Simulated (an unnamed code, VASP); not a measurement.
## Ga3BSb2: VASP beside the unnamed code

INCAR

```
SYSTEM = Ga3BSb2
PREC     = Accurate       ! precision mode
ENCUT    = 520            ! plane-wave cutoff, eV
EDIFF    = 1E-7           ! SCF threshold, eV
ISMEAR   = 0              ! smearing method
SIGMA    = 0.1            ! smearing width, eV
LREAL    = .False.        ! projectors in reciprocal space
LASPH    = .True.         ! aspherical terms in the spheres
NELM     = 100            ! most SCF steps
ALGO     = Normal         ! electronic algorithm
ISIF     = 2              ! what is computed and relaxed
LWAVE    = .False.        ! write WAVECAR
LCHARG   = .True.         ! write CHGCAR
GGA      = PE             ! functional
LELF     = .True.         ! ELF
LVHAR    = .True.       
NBANDS   = 35             ! bands
```

The input KPOINTS:

```
regular mesh
0
Gamma
  4 4 4
  0 0 0
```

POSCAR

```
Ga3BSb2
1.0
    4.6226150000      0.0000000000      0.0000000000
    0.0000000000      4.6226150000      0.0000000000
    0.0000000000      0.0000000000      6.5829478400
Ga B Sb
3 1 2
Direct
    0.5000000000      0.5000000000      0.0000000000
    0.0000000000      0.0000000000      0.0000000000
    0.5000000000      0.5000000000      0.5000000000
    0.0000000000      0.0000000000      0.5000000000
    0.0000000000      0.5000000000      0.2679100000
    0.5000000000      0.0000000000      0.7320900000
```

Input for the unnamed code:

```yaml
crystal:
  lattice:
    - [4.622615, 0.0, 0.0]
    - [0.0, 4.622615, 0.0]
    - [0.0, 0.0, 6.58294784]
  atoms:
    - { symbol: Ga, position: [0.5, 0.5, 0.0] }
    - { symbol: Ga, position: [0.0, 0.0, 0.0] }
    - { symbol: Ga, position: [0.5, 0.5, 0.5] }
    - { symbol: B, position: [0.0, 0.0, 0.5] }
    - { symbol: Sb, position: [0.0, 0.5, 0.26791] }
    - { symbol: Sb, position: [0.5, 0.0, 0.73209] }
basis:
  ecutwfc: 420
kpoints:
  mp_grid: { grid: [4, 4, 4] }
hamiltonian:
  xc: pbe
scf:
  occupations: { method: gaussian, width: 0.1 }
  lower_state_search: "off"
output:
  forces: true
  stress: true
  eigenvalues: true
```

Change from the starting cell: species swapped into the Li3MnAs2 type (P-4m2, No. 115).

Alike in both runs: task single point; functional PBE; k mesh 4 × 4 × 4; occupations gaussian, width 0.1 eV; no spin polarisation.

|  | VASP | unnamed code |
| --- | --- | --- |
| version | VASP 6.6.1 | unnamed code |
| potentials or method | VASP PAW PBE potentials, release 64 (Ga_d, B, Sb) | scalar-relativistic, plane waves, PAW |
| plane-wave cutoff (eV) | 520 | 420 |
| valence electrons in the cell | 52 | 72 |

The unnamed code gave:

| Item | Value |
| --- | --- |
| gap on the k mesh at the Fermi level (eV) | none |
| pressure (GPa) | 1.8 |
| traceless stress, the component that is largest in VASP (GPa) | 0.98 |
| rms of the force components (eV/Å) | 0.237 |

Problem. What did VASP give for the same quantities?

Solution. gap on the k mesh at the Fermi level (eV): none; pressure (GPa): 1.9; traceless stress, the component that is largest in VASP (GPa): 0.98; rms of the force components (eV/Å): 0.239.

Atom by atom the forces differ by 0.001 eV/Å (rms over components). A gap of «none» marks a metal or a gap that the smearing closes. With one functional, cell and mesh, what is left measures potentials, basis and numerics. VASP's potentials hold 52 valence electrons a cell and the unnamed code's 72, so a difference there can come from the potentials and not from the codes.

Spin-orbit coupling is off throughout.

Run times:

- unnamed code: 4.1 s of wall time on 1 thread of an AMD EPYC 9R45 (Zen 5), started by `dft run input.yaml --threads 1 --pin off --max-ram 2560MiB --backend cpu --events-out ev --progress --plain --runs-dir out`.

Each time is that of a single run on a host shared with other jobs, which can slow it. A run may also have computed things that aren't shown. The unnamed code was a development build.
